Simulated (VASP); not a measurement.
# Li2Se: relaxation of the atoms with r2SCAN

The system is Li2Se.

```
Li Se
1.0
     0.00000    3.05148    3.05148
     3.05148    0.00000    3.05148
     3.05148    3.05148    0.00000
Li Se
2 1
Direct
  0.25000 0.25000 0.25000
  0.75000 0.75000 0.75000
  0.00000 0.00000 0.00000
```

```yaml
Program: VASP 6.6.1
Task: relaxation of the atoms
Functional: r2SCAN
Potentials_or_basis: VASP PAW PBE potentials, release 64 (Li_sv, Se)
Cutoff: 720 eV
k_mesh: 8 × 8 × 8
Occupations: fermi-dirac, width 0.02 eV
Spin: no spin polarisation
Dipole_correction: no
Further_INCAR_settings: ALGO = Normal; EDIFF = 1e-07; IBRION = 2; EDIFFG = -0.01; NSW = 50
```

The pressure after relaxing is -2.1 GPa and the band gap on the k mesh is 3.49 eV (least direct gap 3.92 eV).

Final structure:
```yaml
crystal:
  lattice:
    - [0.00000, 3.05148, 3.05148]
    - [3.05148, 0.00000, 3.05148]
    - [3.05148, 3.05148, 0.00000]
  atoms:
    - { symbol: Li, position: [0.25000, 0.25000, 0.25000] }
    - { symbol: Li, position: [0.75000, 0.75000, 0.75000] }
    - { symbol: Se, position: [0.00000, 0.00000, 0.00000] }
```

Levels at points of the mesh, in eV from the valence-band top:
```csv
k point,band 2,band 3,band 4,band 5,band 6,band 7,band 8,band 9,band 10
"(0.00, 0.00, 0.00)",-46.22,-11.64,0.00,0.00,0.00,3.92,6.28,6.28,6.28
"(0.50, 0.00, 0.00)",-46.23,-11.30,-2.73,-0.49,-0.49,5.73,6.56,6.56,8.38
"(0.50, 0.50, 0.00)",-46.23,-11.20,-2.14,-1.34,-1.34,3.49,6.84,10.97,10.97
```

Run time: 2.3 min on 1 thread of Oxide Virtual Turin-like Processor, with other jobs on the host, peak memory 0.23 GiB.

Caveat: the relaxation stopped at its first step, so nothing moved; the PAW data sets were made with another functional, which shifts forces and pressure a little. r2SCAN opens gaps a little over a GGA but as a rule still falls short of measured ones.
